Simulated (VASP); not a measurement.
# Ni (Im-3m) in VASP: single point with r2SCAN

Aim: the single point of Ni with r2SCAN.

All numbers are computed with VASP 6.6.1; they aren't measurements. Logs are shortened: lines on timing, memory, paths and dates and some standing lists are left out, and cuts for length are marked.

### Step 1. The cell of the first run

Symmetry: Im-3m, No. 229, cubic system. The conventional cell has a = 2.767 Å, b = 2.767 Å, c = 2.767 Å, α = 90.00°, β = 90.00°, γ = 90.00°. Within 3.2 Å of Ni (site symmetry m-3m) lie 14 Ni at 2.40 to 2.77 Å.

This isn't the form of Ni at room conditions, which is fcc.

### Step 2. Single point, r2SCAN, collinear spin, ferromagnetic start

POSCAR

```
Ni
1.0
    2.3966650000      0.0000000000      0.0000000000
   -0.7988883083      2.2595974405      0.0000000000
   -0.7988883083     -1.1297986672      1.9568688164
Ni
1
Direct
    0.0000000000      0.0000000000      0.0000000000
```

INCAR.step1

```
PREC = Accurate ; ENCUT = 660
ISMEAR = -1 ; SIGMA = 0.1
LREAL = False ; LASPH = True
NELM = 200 ; ISPIN = 2
MAGMOM = 1.5 ; LMAXMIX = 4
NBANDS = 15 ; GGA = PE
ALGO = Normal ; EDIFF = 1E-5
LWAVE = True ; LCHARG = False
GGA_COMPAT = False
```

INCAR.step2

```
PREC = Accurate ; ENCUT = 660
EDIFF = 1E-6 ; ISMEAR = -1
SIGMA = 0.1 ; LREAL = False
LASPH = True ; NELM = 200
ALGO = Normal ; ISIF = 2
LWAVE = False ; LCHARG = False
ISPIN = 2 ; MAGMOM = 1.5
LORBIT = 11 ; LMAXMIX = 4
METAGGA = R2SCAN ; LMIXTAU = True
NBANDS = 15 ; ISTART = 1
GGA_COMPAT = False
```

KPOINTS

```
Automatic mesh
0
Gamma
  15 15 15
```

Potentials or basis: VASP PAW PBE potentials, release 64 (Ni).

On the command line:

```
cat potpaw_PBE.64/Ni/POTCAR > POTCAR
cp INCAR.step1 INCAR
mpirun -np 1 vasp_std > vasp.out
cp INCAR.step2 INCAR
mpirun -np 1 vasp_std > vasp.out
```

OUTCAR:

```text
PREC = Accurate
   ENCUT = 660
   EDIFF = 1E-6
   ISMEAR = -1
   LREAL = False
   LASPH = True
   NELM = 200
   ISIF = 2
   ISPIN = 2
   LORBIT = 11
   METAGGA = R2SCAN
   ISTART = 1

 ion  position               nearest neighbor table
   1  0.000  0.000  0.000-

  LATTYP: Found a body centered cubic cell.
 ALAT       =     2.7674303658

  Lattice vectors:

 A1 = (   2.3966650000,   0.0000000000,   0.0000000000)
 A2 = (  -0.7988883083,   2.2595974405,   0.0000000000)
 A3 = (  -0.7988883083,  -1.1297986672,   1.9568688164)

Analysis of symmetry for initial positions (statically):
=====================================================================
 Subroutine PRICEL returns:
 Original cell was already a primitive cell.

 Routine SETGRP: Setting up the symmetry group for a
 body centered cubic supercell.

 Subroutine GETGRP returns: Found 48 space group operations
 (whereof 48 operations were pure point group operations)
 out of a pool of 48 trial point group operations.

The static configuration has the point symmetry O_h .

Analysis of symmetry for dynamics (positions and initial velocities):
=====================================================================
 Subroutine PRICEL returns:
 Original cell was already a primitive cell.

 Routine SETGRP: Setting up the symmetry group for a
 body centered cubic supercell.

 Subroutine GETGRP returns: Found 48 space group operations
 (whereof 48 operations were pure point group operations)
 out of a pool of 48 trial point group operations.

The dynamic configuration has the point symmetry O_h .

Analysis of structural, dynamic, and magnetic symmetry:
=====================================================================
 Subroutine PRICEL returns:
 Original cell was already a primitive cell.

 Routine SETGRP: Setting up the symmetry group for a
 body centered cubic supercell.

 Subroutine GETGRP returns: Found 48 space group operations
 (whereof 48 operations were pure point group operations)
 out of a pool of 48 trial point group operations.

The overall configuration has the point symmetry O_h .

 Subroutine INISYM returns: Found 48 space group operations
 (whereof 48 operations are pure point group operations),
 and found     1 'primitive' translations

----------------------------------------------------------------------------------------

                                     Primitive cell

  volume of cell :      10.5974

  direct lattice vectors                    reciprocal lattice vectors
     2.396665000  0.000000000  0.000000000     0.417246465  0.147518897  0.255510217
    -0.798888308  2.259597440  0.000000000     0.000000000  0.442556706  0.255510217
    -0.798888308 -1.129798667  1.956868816     0.000000000  0.000000000  0.511020459

  length of vectors
     2.396665000  2.396665000  2.396665000     0.511020459  0.511020459  0.511020459

  position of ions in fractional coordinates (direct lattice)
     0.000000000  0.000000000  0.000000000

  ion indices of the primitive-cell ions
   primitive index   ion index
                 1           1

----------------------------------------------------------------------------------------

 KPOINTS: Automatic mesh

Automatic generation of k-mesh.
 Grid dimensions read from file:
 generate k-points for:   15   15   15

 Generating k-lattice:

  Cartesian coordinates                     Fractional coordinates (reciprocal lattice)
     0.027816431  0.009834593  0.017034014     0.066666667  0.000000000  0.000000000
     0.000000000  0.029503780  0.017034014     0.000000000  0.066666667  0.000000000
     0.000000000  0.000000000  0.034068031     0.000000000  0.000000000  0.066666667

  Length of vectors
     0.034068031  0.034068031  0.034068031

  Shift w.r.t. Gamma in fractional coordinates (k-lattice)
     0.000000000  0.000000000  0.000000000

 Subroutine IBZKPT returns following result:
 ===========================================

 Found    120 irreducible k-points:

 Following reciprocal coordinates:
            Coordinates               Weight
  0.000000  0.000000  0.000000      1.000000
  0.066667 -0.000000 -0.000000     12.000000
  0.133333 -0.000000  0.000000     12.000000
  0.200000 -0.000000 -0.000000     12.000000
  0.266667 -0.000000  0.000000     12.000000
  0.333333 -0.000000 -0.000000     12.000000
[... 16 lines left out ...]
  0.333333  0.200000 -0.000000     48.000000
  0.400000  0.200000 -0.000000     24.000000
 [... further k-points ...]
   k-points           NKPTS =    120   k-points in BZ     NKDIM =    120   number of bands    NBANDS=     15
   number of dos      NEDOS =    301   number of ions     NIONS =      1
   total plane-waves  NPLWV =   8000
   dimension x,y,z NGX =    20 NGY =   20 NGZ =   20
   dimension x,y,z NGXF=    40 NGYF=   40 NGZF=   40
   ions per type =               1
   NGX,Y,Z   is equivalent  to a cutoff of  13.87, 13.87, 13.87 a.u.
   NGXF,Y,Z  is equivalent  to a cutoff of  27.75, 27.75, 27.75 a.u.
 SYSTEM =  unknown system
   PREC   = accura    normal or accurate (medium, high low for compatibility)
   ISTART =      1    job   : 0-new  1-cont  2-samecut
   ICHARG =      0    charge: 1-file 2-atom 10-const
   ISPIN  =      2    spin polarized calculation?
   LNONCOLLINEAR =      F non collinear calculations
   LSORBIT =      F    spin-orbit coupling
   LASPH  =      T    aspherical Exc in radial PAW
   ENCUT  =  660.0 eV  48.51 Ry    6.96 a.u.   5.02  5.02  5.02*2*pi/ulx,y,z
   NELM   =    200;   NELMIN=  2; NELMDL=  0     # of ELM steps
   EDIFF  = 0.1E-05   stopping-criterion for ELM
   LREAL  =      F    real-space projection
   EDIFFG = 0.1E-04   stopping-criterion for IOM
   NSW    =      0    number of steps for IOM
   IBRION =     -1    ionic relax: 0-MD 1-quasi-New 2-CG
   NFREE  =      0    steps in history (QN), initial steepest desc. (CG)
   ISIF   =      2    stress and relaxation
   ISYM   =      2    0-nonsym 1-usesym 2-fastsym
   POTIM  = 0.5000    time-step for ionic-motion
   TEBEG  =    0.0;   TEEND  =   0.0 temperature during run
   PSTRESS=    0.0 pullay stress
   NELECT =      10.0000    total number of electrons
   NUPDOWN=      -1.0000    fix difference up-down
   EMIN   =  10.00;   EMAX   =-10.00  energy-range for DOS
   EFERMI =   0.00;   METHOD = LEGACY
   ISMEAR =    -1;   SIGMA  =   0.10  broadening in eV -4-tet -1-fermi 0-gaus
   EFERMI_NEDOS =   21; number of points for ismear=-14 and -15
   IALGO  =     38    algorithm
   IMIX   =      4    mixing-type and parameters
     AMIX     =   0.40;   BMIX     =  1.00
     AMIX_MAG =   1.60;   BMIX_MAG =  1.00
  volume/ion in A,a.u.               =      10.60        71.51
  Fermi-wavevector in a.u.,A,eV,Ry     =   1.605738  3.034406 35.081204  2.578396
  Thomas-Fermi vector in A             =   2.702037
   LORBIT       =     11    0 simple, 1 ext, 2 COOP (PROOUT), +10 PAW based schemes
   METAGGA = R2SCAN    functional components
   LHFCALC =     F    Hartree Fock is set to
   AEXX    =    0.0000 exact exchange contribution
   IVDW    =     0    specifies the selected vdW correction
   LEPSILON=     F    determine dielectric tensor
   LRPA    =     F    only Hartree local field effects (RPA)
 spin polarized calculation
  energy-cutoff  :      660.00
  volume of cell :       10.60
 maximum number of plane-waves:       420
   NGX =  9   NGY =  9   NGZ =  9

 number of electron      10.0000001 magnetization       0.6453608

 Free energy of the ion-electron system (eV)
  ---------------------------------------------------
  ext. energy  EPLUGINS =         0.00000000
  ---------------------------------------------------
  free energy    TOTEN  =       -11.85267946 eV

  energy without entropy =      -11.81015459  energy(sigma->0) =      -11.83141703

 E-fermi :   9.5111     XC(G=0): -14.5460

 val. band max:        9.5037887768   @ k =  -0.2667   0.4667   0.0667
 cond. band min:       9.5175601941   @ k =  -0.3333   0.3333   0.2667
 fundamental gap:      0.0137714173
 Fermi energy:         9.5110534484

 spin component 1

 k-point     1 :       0.0000    0.0000    0.0000
  band No.  band energies     occupation
      1       0.0844      1.00000
      2       6.7712      1.00000
      3       6.7712      1.00000
      4       6.7712      1.00000
      5       8.3002      0.99999
      6       8.3002      0.99999
      7      37.2459      0.00000
      8      37.2459      0.00000
      9      37.2459      0.00000
     10      42.4479      0.00000
     11      42.4479      0.00000
     12      43.9613      0.00000
     13      43.9613      0.00000
     14      43.9613      0.00000
     15      44.1651      0.00000
[... 397 lines left out ...]
 k-point    24 :       0.4000    0.2000   -0.0000
  band No.  band energies     occupation
      1       5.0848      1.00000
      2       5.9085      1.00000
      3       6.9335      1.00000
      4       8.1894      1.00000
      5       8.5669      0.99992
      6      12.9606      0.00000
      7      16.6165      0.00000
      8      22.6100      0.00000
      9      29.8798      0.00000
     10      37.8461      0.00000
     11      43.2527      0.00000
     12      46.1331      0.00000
     13      49.3336      0.00000
     14      53.2317      0.00000
     15      57.8141      0.00000

 [... further k-points ...]

 spin component 2

 k-point     1 :       0.0000    0.0000    0.0000
  band No.  band energies     occupation
      1      -0.1009      1.00000
      2       7.9079      1.00000
      3       7.9079      1.00000
      4       7.9079      1.00000
      5       8.9915      0.99449
      6       8.9915      0.99449
      7      37.2144      0.00000
      8      37.2144      0.00000
      9      37.2144      0.00000
     10      42.4474      0.00000
     11      42.4474      0.00000
     12      44.3660      0.00000
     13      44.3660      0.00000
     14      44.3660      0.00000
     15      44.5191      0.00000
[... 397 lines left out ...]
 k-point    24 :       0.4000    0.2000   -0.0000
  band No.  band energies     occupation
      1       5.7026      1.00000
      2       6.8460      1.00000
      3       7.4588      1.00000
      4       9.0588      0.98926
      5       9.4902      0.55201
      6      13.3509      0.00000
      7      17.0756      0.00000
      8      22.8057      0.00000
      9      30.0395      0.00000
     10      37.9624      0.00000
     11      43.3683      0.00000
     12      46.3894      0.00000
     13      49.9738      0.00000
     14      55.4190      0.00000
     15      58.0293      0.00000

 [... further k-points ...]

------------------------ aborting loop because EDIFF is reached ----------------------------------------

  FORCE on cell =-STRESS in cart. coord.  units (eV):
  Direction    XX          YY          ZZ          XY          YZ          ZX
  --------------------------------------------------------------------------------------
  -------------------------------------------------------------------------------------
  Total        0.0148260      0.0148260      0.0148260      0.0000000      0.0000000      0.0000000
  in kB        2.2414853      2.2414853      2.2414854      0.0000000      0.0000001      0.0000000
  external PRESSURE =       2.2414853 kB  Pullay stress =       0.0000000 kB

 VOLUME and BASIS-vectors are now :
 -----------------------------------------------------------------------------
  energy-cutoff  :      660.00
  volume of cell :       10.60
      direct lattice vectors                 reciprocal lattice vectors
     2.396665000  0.000000000  0.000000000     0.417246465  0.147518897  0.255510217
    -0.798888308  2.259597440  0.000000000     0.000000000  0.442556706  0.255510217
    -0.798888308 -1.129798667  1.956868816     0.000000000  0.000000000  0.511020459

 POSITION                                       TOTAL-FORCE (eV/Angst)
 -----------------------------------------------------------------------------------
      0.00000      0.00000      0.00000        -0.000000     -0.000000      0.000000
 -----------------------------------------------------------------------------------
    total drift:                               -0.000000      0.000000      0.000000

  FREE ENERGIE OF THE ION-ELECTRON SYSTEM (eV)
  ---------------------------------------------------
  free  energy   TOTEN  =       -11.8526794561 eV

  energy  without entropy=      -11.8101545944  energy(sigma->0) =      -11.83141703

 total charge

# of ion       s       p       d       tot
------------------------------------------
    1        0.517   0.528   8.353   9.398

 magnetization (x)

# of ion       s       p       d       tot
------------------------------------------
    1       -0.007  -0.031   0.699   0.661
```

It took 6.7 min on 1 thread of Intel Xeon 8481C, shared host; peak memory 0.16 GiB.

What came out:

- Free energy: -11.8527 eV
- Pressure: 0.2 GPa
- Net moment: 0.65 μB per cell
- Site moments: Ni +0.66 μB
- Valence electrons inside the program's atomic spheres: Ni 9.40

Levels at points of the mesh, in eV from the Fermi level:
Spin up:
```tsv
k point	band 3	band 4	band 5	band 6	band 7	band 8
(0.00, 0.00, 0.00)	-2.74	-2.74	-1.21	-1.21	27.73	27.73
```
Spin down:
| k point | band 3 | band 4 | band 5 | band 6 | band 7 | band 8 |
| --- | --- | --- | --- | --- | --- | --- |
| (0.00, 0.00, 0.00) | -1.60 | -1.60 | -0.52 | -0.52 | 27.70 | 27.70 |

Caveat: the PAW data sets were made with another functional, which shifts forces and pressure a little.
